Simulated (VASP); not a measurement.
# Sc4As3 (Pm-3m) in VASP: further runs

The runs below take Sc4As3 through single point, with PBE.

Program: VASP 6.6.1. These are calculated values, not measurements. Logs are shortened: lines on timing, memory, paths and dates and some standing lists are left out, and cuts for length are marked.

## Step 1: The cell of the first run

It takes space group Pm-3m (No. 221, cubic). The conventional cell has a = 5.392 Å, b = 5.392 Å, c = 5.392 Å, α = 90.00°, β = 90.00°, γ = 90.00°. Sc (site symmetry m-3m) has 6 As at 2.70 Å within 3.6 Å. Within 3.6 Å of Sc (site symmetry 4/mmm) lie 4 As at 2.70 Å. Within 3.6 Å of As (site symmetry 4/mmm) lie 6 Sc at 2.70 Å.

The cell was generated, and may not be a known phase.

## Step 2: Single point, PBE

The input, INCAR:

```
SYSTEM = Sc4As3
PREC = Accurate
ENCUT = 500
EDIFF = 1E-6
ISMEAR = 0
SIGMA = 0.2
LREAL = .False.
LASPH = .True.
NELM = 120
ALGO = Normal
ISIF = 2
LWAVE = .False.
LCHARG = .False.
GGA = PE
NBANDS = 38
GGA_COMPAT = .False.
```

The input, KPOINTS:

```
Automatic mesh
0
Gamma
  3 3 3
  0 0 0
```

The input, POSCAR:

```
Sc4As3
1.0
    5.3922518106      0.0000000000      0.0000000000
    0.0000000000      5.3922518106      0.0000000000
    0.0000000000      0.0000000000      5.3922518106
Sc As
4 3
Direct
    0.5000000000      0.5000000000      0.5000000000
    0.5000000000      0.0000000000      0.0000000000
    0.0000000000      0.5000000000      0.0000000000
    0.0000000000      0.0000000000      0.5000000000
    0.5000000000      0.5000000000      0.0000000000
    0.0000000000      0.5000000000      0.5000000000
    0.5000000000      0.0000000000      0.5000000000
```

Potentials or basis: VASP PAW PBE potentials, release 64 (Sc_sv, As).

Started as:

```sh
$ cat potpaw_PBE.64/Sc_sv/POTCAR potpaw_PBE.64/As/POTCAR > POTCAR
$ mpirun -np 1 vasp_std > vasp.out
```

OUTCAR:

```text
SYSTEM = Sc4As3
   PREC = Accurate
   ENCUT = 500
   EDIFF = 1E-6
   ISMEAR = 0
   LREAL = .False.
   LASPH = .True.
   NELM = 120
   ISIF = 2
   GGA = PE

 ion  position               nearest neighbor table
   1  0.500  0.500  0.500-   5 2.70   6 2.70   7 2.70   5 2.70   7 2.70   6 2.70
   2  0.500  0.000  0.000-   5 2.70   7 2.70   7 2.70   5 2.70
   3  0.000  0.500  0.000-   5 2.70   6 2.70   6 2.70   5 2.70
   4  0.000  0.000  0.500-   6 2.70   7 2.70   6 2.70   7 2.70
   5  0.500  0.500  0.000-   1 2.70   2 2.70   3 2.70   1 2.70   2 2.70   3 2.70
   6  0.000  0.500  0.500-   1 2.70   3 2.70   4 2.70   3 2.70   4 2.70   1 2.70
   7  0.500  0.000  0.500-   1 2.70   2 2.70   4 2.70   2 2.70   1 2.70   4 2.70

  LATTYP: Found a simple cubic cell.
 ALAT       =     5.3922518106

  Lattice vectors:

 A1 = (   5.3922518106,   0.0000000000,   0.0000000000)
 A2 = (   0.0000000000,   5.3922518106,   0.0000000000)
 A3 = (   0.0000000000,   0.0000000000,   5.3922518106)

Analysis of symmetry for initial positions (statically):
=====================================================================
 Subroutine PRICEL returns:
 Original cell was already a primitive cell.

 Routine SETGRP: Setting up the symmetry group for a
 simple cubic supercell.

 Subroutine GETGRP returns: Found 48 space group operations
 (whereof 48 operations were pure point group operations)
 out of a pool of 48 trial point group operations.

The static configuration has the point symmetry O_h .

Analysis of symmetry for dynamics (positions and initial velocities):
=====================================================================
 Subroutine PRICEL returns:
 Original cell was already a primitive cell.

 Routine SETGRP: Setting up the symmetry group for a
 simple cubic supercell.

 Subroutine GETGRP returns: Found 48 space group operations
 (whereof 48 operations were pure point group operations)
 out of a pool of 48 trial point group operations.

The dynamic configuration has the point symmetry O_h .

 Subroutine INISYM returns: Found 48 space group operations
 (whereof 48 operations are pure point group operations),
 and found     1 'primitive' translations

----------------------------------------------------------------------------------------

                                     Primitive cell

[... 81 lines left out ...]
   EDIFFG = 0.1E-04   stopping-criterion for IOM
   NSW    =      0    number of steps for IOM
   IBRION =     -1    ionic relax: 0-MD 1-quasi-New 2-CG
   NFREE  =      0    steps in history (QN), initial steepest desc. (CG)
   ISIF   =      2    stress and relaxation
   ISYM   =      2    0-nonsym 1-usesym 2-fastsym
   POTIM  = 0.5000    time-step for ionic-motion
   TEBEG  =    0.0;   TEEND  =   0.0 temperature during run
   PSTRESS=    0.0 pullay stress
   NELECT =      59.0000    total number of electrons
   NUPDOWN=      -1.0000    fix difference up-down
   EMIN   =  10.00;   EMAX   =-10.00  energy-range for DOS
   EFERMI =   0.00;   METHOD = LEGACY
   ISMEAR =     0;   SIGMA  =   0.20  broadening in eV -4-tet -1-fermi 0-gaus
   EFERMI_NEDOS =   21; number of points for ismear=-14 and -15
   IALGO  =     38    algorithm
   IMIX   =      4    mixing-type and parameters
     AMIX     =   0.40;   BMIX     =  1.00
     AMIX_MAG =   1.60;   BMIX_MAG =  1.00
  volume/ion in A,a.u.               =      22.40       151.15
  Fermi-wavevector in a.u.,A,eV,Ry     =   1.181922  2.233508 19.006504  1.396939
  Thomas-Fermi vector in A             =   2.318186
   LORBIT       =      0    0 simple, 1 ext, 2 COOP (PROOUT), +10 PAW based schemes
   GGA     = PE    functional components
   LHFCALC =     F    Hartree Fock is set to
   AEXX    =    0.0000 exact exchange contribution
   IVDW    =     0    specifies the selected vdW correction
   LEPSILON=     F    determine dielectric tensor
   LRPA    =     F    only Hartree local field effects (RPA)
 non-spin polarized calculation
 Gauss-broadening in eV      SIGMA  =   0.20
  energy-cutoff  :      500.00
  volume of cell :      156.79
 maximum number of plane-waves:      3998
 NGX is ok and might be reduce to    40

 number of electron      59.0000015 magnetization

 Free energy of the ion-electron system (eV)
  ---------------------------------------------------
  ext. energy  EPLUGINS =         0.00000000
  ---------------------------------------------------
  free energy    TOTEN  =       -46.68699104 eV

  energy without entropy =      -46.61988962  energy(sigma->0) =      -46.65344033

 E-fermi :   4.4721     XC(G=0):  -9.9728

 val. band max:        4.4173879757   @ k =   0.0000   0.0000   0.0000
 cond. band min:       4.4900713417   @ k =   0.3333   0.3333   0.0000
 fundamental gap:      0.0726833660
 Fermi energy:         4.4720803933

 k-point     1 :       0.0000    0.0000    0.0000
  band No.  band energies     occupation
      1     -45.5341      2.00000
      2     -45.5260      2.00000
      3     -45.5260      2.00000
      4     -45.1061      2.00000
      5     -24.2123      2.00000
      6     -24.2123      2.00000
[... 153 lines left out ...]
     37       6.3598      0.00000
     38       6.7966      0.00000

------------------------ aborting loop because EDIFF is reached ----------------------------------------

  FORCE on cell =-STRESS in cart. coord.  units (eV):
  Direction    XX          YY          ZZ          XY          YZ          ZX
  --------------------------------------------------------------------------------------
  -------------------------------------------------------------------------------------
  Total        0.4503259      0.4503259      0.4503259      0.0000000      0.0000000     -0.0000000
  in kB        4.6017923      4.6017923      4.6017923      0.0000000      0.0000000     -0.0000000
  external PRESSURE =       4.6017923 kB  Pullay stress =       0.0000000 kB

 VOLUME and BASIS-vectors are now :
 -----------------------------------------------------------------------------
  energy-cutoff  :      500.00
  volume of cell :      156.79
      direct lattice vectors                 reciprocal lattice vectors
     5.392251811  0.000000000  0.000000000     0.185451280  0.000000000  0.000000000
     0.000000000  5.392251811  0.000000000     0.000000000  0.185451280  0.000000000
     0.000000000  0.000000000  5.392251811     0.000000000  0.000000000  0.185451280

 POSITION                                       TOTAL-FORCE (eV/Angst)
 -----------------------------------------------------------------------------------
      2.69613      2.69613      2.69613         0.000000      0.000000      0.000000
      2.69613      0.00000      0.00000         0.000000      0.000000      0.000000
      0.00000      2.69613      0.00000         0.000000      0.000000      0.000000
      0.00000      0.00000      2.69613         0.000000      0.000000      0.000000
      2.69613      2.69613      0.00000         0.000000      0.000000      0.000000
      0.00000      2.69613      2.69613         0.000000      0.000000      0.000000
      2.69613      0.00000      2.69613         0.000000      0.000000      0.000000
 -----------------------------------------------------------------------------------
    total drift:                               -0.000000      0.000000     -0.000000

  FREE ENERGIE OF THE ION-ELECTRON SYSTEM (eV)
  ---------------------------------------------------
  free  energy   TOTEN  =       -46.6869910386 eV

  energy  without entropy=      -46.6198896184  energy(sigma->0) =      -46.65344033
```

Wall time 43 s (1 thread of Intel Xeon (Emerald Rapids), shared host); peak memory 0.24 GiB.

What came out:

```
Free energy            : -46.6870 eV
Pressure               : 0.5 GPa
Band gap on the k mesh : zero (an odd number of electrons rules out a gap without spin polarisation)
```

Levels at points of the mesh, in eV from the Fermi level:
```tsv
k point	band 27	band 28	band 29	band 30	band 31	band 32
(0.00, 0.00, 0.00)	-0.72	-0.72	-0.72	-0.05	-0.05	-0.05
```

Caveat: the k points lie up to 0.39 Å⁻¹ apart, too coarse for converged energies and pressures of a metal; an odd number of electrons without spin polarisation forces a metal; a magnetic or distorted state may lie lower.

## Step 3: Single point, PBE (atoms taken out)

The input, INCAR:

```
PREC = Accurate
ENCUT = 500
EDIFF = 1E-6
ISMEAR = 0
SIGMA = 0.2
LREAL = F
LASPH = T
NELM = 120
ALGO = Normal
ISIF = 2
LWAVE = F
LCHARG = T
GGA = PE
LELF = T
LVHAR = T
NBANDS = 38
GGA_COMPAT = F
```

The input, KPOINTS:

```
Automatic mesh
0
Gamma
  3 3 3
```

The input, POSCAR:

```
Sc4As3
1.0
    5.4059837063      0.0000000000      0.0000000000
    0.0000000000      5.4059837063      0.0000000000
    0.0000000000      0.0000000000      5.4059837063
Sc As
4 3
Direct
    0.0000000000      0.0000000000      0.0000000000
    0.5000000000      0.0000000000      0.5000000000
    0.5000000000      0.5000000000      0.0000000000
    0.0000000000      0.5000000000      0.5000000000
    0.5000000000      0.0000000000      0.0000000000
    0.0000000000      0.5000000000      0.0000000000
    0.0000000000      0.0000000000      0.5000000000
```

Potentials or basis: VASP PAW PBE potentials, release 64 (Sc_sv, As).

Started as:

```sh
$ cat potpaw_PBE.64/Sc_sv/POTCAR potpaw_PBE.64/As/POTCAR > POTCAR
$ mpirun -np 1 vasp_std > vasp.out
```

OUTCAR:

```text
PREC = Accurate
   ENCUT = 500
   EDIFF = 1E-6
   ISMEAR = 0
   LREAL = F
   LASPH = T
   NELM = 120
   ISIF = 2
   GGA = PE

 ion  position               nearest neighbor table
   1  0.000  0.000  0.000-   5 2.70   6 2.70   7 2.70   7 2.70   6 2.70   5 2.70
   2  0.500  0.000  0.500-   5 2.70   7 2.70   5 2.70   7 2.70
   3  0.500  0.500  0.000-   5 2.70   6 2.70   5 2.70   6 2.70
   4  0.000  0.500  0.500-   6 2.70   7 2.70   6 2.70   7 2.70
   5  0.500  0.000  0.000-   1 2.70   2 2.70   3 2.70   2 2.70   3 2.70   1 2.70
   6  0.000  0.500  0.000-   1 2.70   3 2.70   4 2.70   4 2.70   1 2.70   3 2.70
   7  0.000  0.000  0.500-   1 2.70   2 2.70   4 2.70   1 2.70   4 2.70   2 2.70

  LATTYP: Found a simple cubic cell.
 ALAT       =     5.4059837063

  Lattice vectors:

 A1 = (   5.4059837063,   0.0000000000,   0.0000000000)
 A2 = (   0.0000000000,   5.4059837063,   0.0000000000)
 A3 = (   0.0000000000,   0.0000000000,   5.4059837063)

Analysis of symmetry for initial positions (statically):
=====================================================================
 Subroutine PRICEL returns:
 Original cell was already a primitive cell.

 Routine SETGRP: Setting up the symmetry group for a
 simple cubic supercell.

 Subroutine GETGRP returns: Found 48 space group operations
 (whereof 48 operations were pure point group operations)
 out of a pool of 48 trial point group operations.

The static configuration has the point symmetry O_h .

Analysis of symmetry for dynamics (positions and initial velocities):
=====================================================================
 Subroutine PRICEL returns:
 Original cell was already a primitive cell.

 Routine SETGRP: Setting up the symmetry group for a
 simple cubic supercell.

 Subroutine GETGRP returns: Found 48 space group operations
 (whereof 48 operations were pure point group operations)
 out of a pool of 48 trial point group operations.

The dynamic configuration has the point symmetry O_h .

 Subroutine INISYM returns: Found 48 space group operations
 (whereof 48 operations are pure point group operations),
 and found     1 'primitive' translations

----------------------------------------------------------------------------------------

                                     Primitive cell

  volume of cell :     157.9880

  direct lattice vectors                    reciprocal lattice vectors
     5.405983706  0.000000000  0.000000000     0.184980210  0.000000000  0.000000000
     0.000000000  5.405983706  0.000000000     0.000000000  0.184980210  0.000000000
     0.000000000  0.000000000  5.405983706     0.000000000  0.000000000  0.184980210

  length of vectors
     5.405983706  5.405983706  5.405983706     0.184980210  0.184980210  0.184980210

  position of ions in fractional coordinates (direct lattice)
     0.000000000  0.000000000  0.000000000
     0.500000000  0.000000000  0.500000000
     0.500000000  0.500000000  0.000000000
     0.000000000  0.500000000  0.500000000
     0.500000000  0.000000000  0.000000000
     0.000000000  0.500000000  0.000000000
     0.000000000  0.000000000  0.500000000

  ion indices of the primitive-cell ions
[... 31 lines left out ...]
 ===========================================

 Found      4 irreducible k-points:

 Following reciprocal coordinates:
            Coordinates               Weight
  0.000000  0.000000  0.000000      1.000000
  0.333333  0.000000  0.000000      6.000000
  0.333333  0.333333  0.000000     12.000000
  0.333333  0.333333  0.333333      8.000000
   k-points           NKPTS =      4   k-points in BZ     NKDIM =      4   number of bands    NBANDS=     38
   number of dos      NEDOS =    301   number of ions     NIONS =      7
   total plane-waves  NPLWV =  64000
   dimension x,y,z NGX =    40 NGY =   40 NGZ =   40
   dimension x,y,z NGXF=    80 NGYF=   80 NGZF=   80
   ions per type =               4   3
   NGX,Y,Z   is equivalent  to a cutoff of  12.30, 12.30, 12.30 a.u.
   NGXF,Y,Z  is equivalent  to a cutoff of  24.60, 24.60, 24.60 a.u.
 SYSTEM =  unknown system
   PREC   = accura    normal or accurate (medium, high low for compatibility)
   ISTART =      0    job   : 0-new  1-cont  2-samecut
   ICHARG =      2    charge: 1-file 2-atom 10-const
   ISPIN  =      1    spin polarized calculation?
   LNONCOLLINEAR =      F non collinear calculations
   LSORBIT =      F    spin-orbit coupling
   LASPH  =      T    aspherical Exc in radial PAW
   ENCUT  =  500.0 eV  36.75 Ry    6.06 a.u.   9.86  9.86  9.86*2*pi/ulx,y,z
   NELM   =    120;   NELMIN=  2; NELMDL= -5     # of ELM steps
   EDIFF  = 0.1E-05   stopping-criterion for ELM
   LREAL  =      F    real-space projection
   EDIFFG = 0.1E-04   stopping-criterion for IOM
   NSW    =      0    number of steps for IOM
   IBRION =     -1    ionic relax: 0-MD 1-quasi-New 2-CG
   NFREE  =      0    steps in history (QN), initial steepest desc. (CG)
   ISIF   =      2    stress and relaxation
   ISYM   =      2    0-nonsym 1-usesym 2-fastsym
   POTIM  = 0.5000    time-step for ionic-motion
   TEBEG  =    0.0;   TEEND  =   0.0 temperature during run
   PSTRESS=    0.0 pullay stress
   NELECT =      59.0000    total number of electrons
   NUPDOWN=      -1.0000    fix difference up-down
   EMIN   =  10.00;   EMAX   =-10.00  energy-range for DOS
   EFERMI =   0.00;   METHOD = LEGACY
   ISMEAR =     0;   SIGMA  =   0.20  broadening in eV -4-tet -1-fermi 0-gaus
   EFERMI_NEDOS =   21; number of points for ismear=-14 and -15
   IALGO  =     38    algorithm
   IMIX   =      4    mixing-type and parameters
     AMIX     =   0.40;   BMIX     =  1.00
     AMIX_MAG =   1.60;   BMIX_MAG =  1.00
  volume/ion in A,a.u.               =      22.57       152.31
  Fermi-wavevector in a.u.,A,eV,Ry     =   1.178919  2.227835 18.910069  1.389851
  Thomas-Fermi vector in A             =   2.315240
   LORBIT       =      0    0 simple, 1 ext, 2 COOP (PROOUT), +10 PAW based schemes
   GGA     = PE    functional components
   LHFCALC =     F    Hartree Fock is set to
   AEXX    =    0.0000 exact exchange contribution
   IVDW    =     0    specifies the selected vdW correction
   LEPSILON=     F    determine dielectric tensor
   LRPA    =     F    only Hartree local field effects (RPA)
 non-spin polarized calculation
 Gauss-broadening in eV      SIGMA  =   0.20
  energy-cutoff  :      500.00
  volume of cell :      157.99
 maximum number of plane-waves:      4028
 NGX is ok and might be reduce to    40

 number of electron      59.0000006 magnetization

 Free energy of the ion-electron system (eV)
  ---------------------------------------------------
  ext. energy  EPLUGINS =         0.00000000
  ---------------------------------------------------
  free energy    TOTEN  =       -46.68854311 eV

  energy without entropy =      -46.62166839  energy(sigma->0) =      -46.65510575

 E-fermi :   4.4195     XC(G=0):  -9.9405

 val. band max:        4.3546823697   @ k =   0.0000   0.0000   0.0000
 cond. band min:       4.4399637113   @ k =   0.3333   0.3333   0.0000
 fundamental gap:      0.0852813416
 Fermi energy:         4.4195235818

 k-point     1 :       0.0000    0.0000    0.0000
  band No.  band energies     occupation
      1     -45.6125      2.00000
      2     -45.6047      2.00000
      3     -45.6047      2.00000
      4     -45.1865      2.00000
      5     -24.2894      2.00000
      6     -24.2894      2.00000
[... 153 lines left out ...]
     37       6.2894      0.00000
     38       6.7715      0.00000

------------------------ aborting loop because EDIFF is reached ----------------------------------------

  FORCE on cell =-STRESS in cart. coord.  units (eV):
  Direction    XX          YY          ZZ          XY          YZ          ZX
  --------------------------------------------------------------------------------------
  -------------------------------------------------------------------------------------
  Total       -0.1265308     -0.1265308     -0.1265308      0.0000000      0.0000000     -0.0000000
  in kB       -1.2831653     -1.2831653     -1.2831653      0.0000000      0.0000000     -0.0000000
  external PRESSURE =      -1.2831653 kB  Pullay stress =       0.0000000 kB

 VOLUME and BASIS-vectors are now :
 -----------------------------------------------------------------------------
  energy-cutoff  :      500.00
  volume of cell :      157.99
      direct lattice vectors                 reciprocal lattice vectors
     5.405983706  0.000000000  0.000000000     0.184980210  0.000000000  0.000000000
     0.000000000  5.405983706  0.000000000     0.000000000  0.184980210  0.000000000
     0.000000000  0.000000000  5.405983706     0.000000000  0.000000000  0.184980210

 POSITION                                       TOTAL-FORCE (eV/Angst)
 -----------------------------------------------------------------------------------
      0.00000      0.00000      0.00000         0.000000      0.000000      0.000000
      2.70299      0.00000      2.70299         0.000000      0.000000      0.000000
      2.70299      2.70299      0.00000         0.000000      0.000000      0.000000
      0.00000      2.70299      2.70299         0.000000      0.000000      0.000000
      2.70299      0.00000      0.00000         0.000000      0.000000      0.000000
      0.00000      2.70299      0.00000         0.000000      0.000000      0.000000
      0.00000      0.00000      2.70299         0.000000      0.000000      0.000000
 -----------------------------------------------------------------------------------
    total drift:                               -0.000000      0.000000     -0.000000

  FREE ENERGIE OF THE ION-ELECTRON SYSTEM (eV)
  ---------------------------------------------------
  free  energy   TOTEN  =       -46.6885431100 eV

  energy  without entropy=      -46.6216683908  energy(sigma->0) =      -46.65510575
```

It took 41 s on 1 thread of Intel Xeon (Emerald Rapids), shared host; peak memory 0.24 GiB.

Results:

| Item | Value |
| --- | --- |
| Free energy | -46.6885 eV |
| Pressure | -0.1 GPa |
| Band gap on the k mesh | zero (an odd number of electrons rules out a gap without spin polarisation) |

Levels at points of the mesh, in eV from the Fermi level:
```tsv
k point	band 25	band 26	band 27	band 28	band 29	band 30	band 31	band 32	band 33	band 34
(0.00, 0.00, 0.00)	-1.20	-1.20	-0.71	-0.71	-0.71	-0.06	-0.06	-0.06	0.82	0.82
```

Caveat: the k points lie up to 0.39 Å⁻¹ apart, too coarse for converged energies and pressures of a metal; the cell differs from its parent crystal (atoms taken out); an odd number of electrons without spin polarisation forces a metal; a magnetic or distorted state may lie lower.

The gap in the log of VASP goes by the Fermi energy; the results here count the filled bands.